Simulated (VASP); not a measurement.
Wanted: the native input for a VASP 6.6.1 run.

```yaml
Task: single point
Functional: PBEsol
Potentials_or_basis: VASP PAW PBE potentials, release 64 (Sn_d, Te)
Cutoff: 500 eV
k_mesh: 5 × 5 × 5, shifted
Occupations: fermi-dirac, width 0.05 eV
Spin: no spin polarisation
Dipole_correction: no
Further_INCAR_settings: ALGO = Normal; EDIFF = 1e-06; NBANDS = 17; ISYM = -1
```

The structure of SnTe lies in POSCAR:

```
SnTe
1.0
    0.0000000000      3.6111460000      3.6111460000
    3.6111460000      0.0000000000      3.6111460000
    3.6111460000      3.6111460000      0.0000000000
Sn Te
1 1
Direct
    0.0000000000      0.0000000000      0.0000000000
    0.7500000000      0.7500000000      0.7500000000
```

These files were run (other wordings do the same):

INCAR

```
SYSTEM = SnTe
  PREC = Accurate
  ENCUT = 500
  EDIFF = 1E-6
  ISMEAR = -1
  SIGMA = 0.05
  LREAL = .FALSE.
  LASPH = .TRUE.
  NELM = 120
  ALGO = Normal
  ISIF = 2
  LWAVE = .FALSE.
  LCHARG = .TRUE.
  GGA = PS
  LELF = .TRUE.
  LVHAR = .TRUE.
  ISYM = -1
  NBANDS = 17
  GGA_COMPAT = .FALSE.
```

KPOINTS

```
explicit points
63
Reciprocal
  0.10000000   0.10000000   0.10000000 2
  0.10000000   0.10000000   0.30000000 2
  0.10000000   0.10000000   0.50000000 2
  0.10000000   0.10000000   0.70000000 2
  0.10000000   0.10000000   0.90000000 2
  0.10000000   0.30000000   0.10000000 2
  0.10000000   0.30000000   0.30000000 2
  0.10000000   0.30000000   0.50000000 2
  0.10000000   0.30000000   0.70000000 2
  0.10000000   0.30000000   0.90000000 2
  0.10000000   0.50000000   0.10000000 2
  0.10000000   0.50000000   0.30000000 2
  0.10000000   0.50000000   0.50000000 2
  0.10000000   0.50000000   0.70000000 2
  0.10000000   0.50000000   0.90000000 2
  0.10000000   0.70000000   0.10000000 2
  0.10000000   0.70000000   0.30000000 2
  0.10000000   0.70000000   0.50000000 2
  0.10000000   0.70000000   0.70000000 2
  0.10000000   0.70000000   0.90000000 2
  0.10000000   0.90000000   0.10000000 2
  0.10000000   0.90000000   0.30000000 2
  0.10000000   0.90000000   0.50000000 2
  0.10000000   0.90000000   0.70000000 2
  0.10000000   0.90000000   0.90000000 2
  0.30000000   0.10000000   0.10000000 2
  0.30000000   0.10000000   0.30000000 2
  0.30000000   0.10000000   0.50000000 2
  0.30000000   0.10000000   0.70000000 2
  0.30000000   0.10000000   0.90000000 2
  0.30000000   0.30000000   0.10000000 2
  0.30000000   0.30000000   0.30000000 2
  0.30000000   0.30000000   0.50000000 2
  0.30000000   0.30000000   0.70000000 2
  0.30000000   0.30000000   0.90000000 2
  0.30000000   0.50000000   0.10000000 2
  0.30000000   0.50000000   0.30000000 2
  0.30000000   0.50000000   0.50000000 2
  0.30000000   0.50000000   0.70000000 2
  0.30000000   0.50000000   0.90000000 2
  0.30000000   0.70000000   0.10000000 2
  0.30000000   0.70000000   0.30000000 2
  0.30000000   0.70000000   0.50000000 2
  0.30000000   0.70000000   0.70000000 2
  0.30000000   0.70000000   0.90000000 2
  0.30000000   0.90000000   0.10000000 2
  0.30000000   0.90000000   0.30000000 2
  0.30000000   0.90000000   0.50000000 2
  0.30000000   0.90000000   0.70000000 2
  0.30000000   0.90000000   0.90000000 2
  0.50000000   0.10000000   0.10000000 2
  0.50000000   0.10000000   0.30000000 2
  0.50000000   0.10000000   0.50000000 2
  0.50000000   0.10000000   0.70000000 2
  0.50000000   0.10000000   0.90000000 2
  0.50000000   0.30000000   0.10000000 2
  0.50000000   0.30000000   0.30000000 2
  0.50000000   0.30000000   0.50000000 2
  0.50000000   0.30000000   0.70000000 2
  0.50000000   0.30000000   0.90000000 2
  0.50000000   0.50000000   0.10000000 2
  0.50000000   0.50000000   0.30000000 2
  0.50000000   0.50000000   0.50000000 1
```

Potentials or basis: VASP PAW PBE potentials, release 64 (Sn_d, Te).

Launch:

```console
$ cat potpaw_PBE.64/Sn_d/POTCAR potpaw_PBE.64/Te/POTCAR > POTCAR
$ mpirun -np 1 vasp_std > vasp.out
```

It gave:

```yaml
Pressure: -1.4 GPa
Band_gap_on_the_k_mesh: 0.38 eV (least direct gap 0.85 eV)
```

Caveat: semilocal functionals underestimate gaps, and a narrow one can read as zero; the PAW data sets were made with another functional, which shifts forces and pressure a little; spin-orbit coupling is left out, which moves the levels of the heavy elements; a shifted mesh leaves out Γ, where band edges can lie.

Run time: 2.7 min on 1 thread of Intel Xeon 8259CL, with other jobs on the host, peak memory 0.26 GiB.
